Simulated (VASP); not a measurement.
A run of VASP 6.6.1 is set up as follows.

Contents of INCAR:

```
SYSTEM = Rb3Hg
PREC = Accurate ; ENCUT = 500
EDIFF = 1E-6 ; ISMEAR = -1
SIGMA = 0.02 ; LREAL = .False.
LASPH = .True. ; NELM = 120
ALGO = Normal ; ISIF = 2
LWAVE = .False. ; LCHARG = .True.
LELF = .True. ; LVHAR = .True.
NBANDS = 28 ; GGA_COMPAT = .False.
```

KPOINTS

```
Automatic mesh
0
Gamma
  2 2 2
  0 0 0
```

The input POSCAR:

```
Rb3Hg
1.0
    6.3302200000      0.0000000000      0.0000000000
    0.0000000000      6.3302200000      0.0000000000
    0.0000000000      0.0000000000      6.3302200000
Rb Hg
3 1
Direct
    0.0000000000      0.5000000000      0.5000000000
    0.5000000000      0.0000000000      0.5000000000
    0.5000000000      0.5000000000      0.0000000000
    0.0000000000      0.0000000000      0.0000000000
```

Potentials or basis: VASP PAW LDA potentials, release 64 (Rb_sv, Hg).

Launch:

```console
$ cat potpaw_LDA.64/Rb_sv/POTCAR potpaw_LDA.64/Hg/POTCAR > POTCAR
$ mpirun -np 1 vasp_std > vasp.out
```

What does it give for the band gap on the k mesh?

Zero (an odd number of electrons rules out a gap without spin polarisation).

What does it give for the pressure?

-0.9 GPa.

Caveat: the k points lie up to 0.50 Å⁻¹ apart, too coarse for converged energies and pressures of a metal; spin-orbit coupling is left out, which moves the levels of the heavy elements.

The LDA single point behind this (4 atoms in its input) took 22 s of wall time on one MPI rank of Intel Xeon (Emerald Rapids). The host was shared with other jobs.
